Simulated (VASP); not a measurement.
Write the native input for VASP 6.6.1 that does the following.

```
Task                   : single point
Functional             : PBE
Dispersion             : D3(BJ)
Potentials or basis    : VASP PAW PBE potentials, release 64 (C, F)
Cutoff                 : 520 eV
k mesh                 : 1 × 1 × 1
Occupations            : fermi-dirac, width 0.02 eV
Spin                   : no spin polarisation
Dipole correction      : no
Further INCAR settings : ALGO = Normal; EDIFF = 1e-06; NBANDS = 117
```

The structure of CF4 lies in POSCAR:

```
CF4
1.0
    6.9942920000      0.0000000000      0.0000000000
    0.0000000000      6.9942920000      0.0000000000
    0.0000000000      0.0000000000      6.9942920000
C F
6 24
Direct
    0.2435557452      0.5936126201      0.0486825543
    0.9313737545      0.1101898520      0.8897255076
    0.7155549125      0.6145439739      0.2691194477
    0.5485044090     -0.0108803007      0.5161637518
    0.0731024670      0.4314804129      0.5709512843
    0.4244747002      0.0726449511      0.0592483128
    0.2293727514      0.7459082349      0.1602449540
    0.2441848296      0.4372565515      0.1445607361
    0.0853410181      0.6144581896     -0.0406760255
    0.3965519312      0.6246522164     -0.0641523116
    1.0151563589      0.2165623054      1.0102237653
    0.7674400783      0.1992767817      0.8515944144
    1.0396191637      0.0849120969      0.7444070107
    0.9008488636     -0.0661539438      0.9550930959
    0.5616150999      0.6622971989      0.3798668972
    0.8548256207      0.7391884697      0.3061639405
    0.7524421342      0.4259044375      0.3313988035
    0.6824278998      0.6166170929      0.0907883171
    0.5410983699      0.1665643928      0.5646747376
    0.3679142935     -0.0848263127      0.4883410644
    0.6756080530     -0.0114378982      0.3781083203
    0.6369622544     -0.1084884646      0.6675729295
    0.2358637586      0.3850854382      0.6641987495
   -0.0932331678      0.4584595553      0.6630692570
    0.1004962332      0.6124994496      0.4959758615
    0.0490971781      0.2991725253      0.4440906957
    0.5067703779      0.2433841767      0.0290665588
    0.3406063115      0.0966931321      0.2273282271
    0.3140989824      0.0367728428     -0.0826388146
    0.5425709993     -0.0686273893      0.0762764837
```

One way to write it, as run:

INCAR

```
ALGO = Normal
EDIFF = 1E-6
ENCUT = 520
GGA = PE
GGA_COMPAT = False
ISIF = 2
ISMEAR = -1
IVDW = 12
LASPH = True
LCHARG = False
LREAL = False
LWAVE = False
NBANDS = 117
NELM = 120
PREC = Accurate
SIGMA = 0.02
```

KPOINTS

```
k-points
0
Gamma
  1 1 1
```

Potentials or basis: VASP PAW PBE potentials, release 64 (C, F).

Run with:

```console
$ cat potpaw_PBE.64/C/POTCAR potpaw_PBE.64/F/POTCAR > POTCAR
$ mpirun -np 1 vasp_gam > vasp.out
```

It gave:

```json
{
 "Pressure": "12.6 GPa",
 "Largest force": "5.001 eV/Å",
 "Dispersion energy per atom": "-0.049 eV"
}
```

Caveat: the k points lie up to 0.90 Å⁻¹ apart, too coarse for converged energies, forces and pressures; the atoms stand as in a frame of molecular dynamics.

It took 64 s on 1 thread of Intel Xeon 8259CL (shared host), peak memory 0.36 GiB.
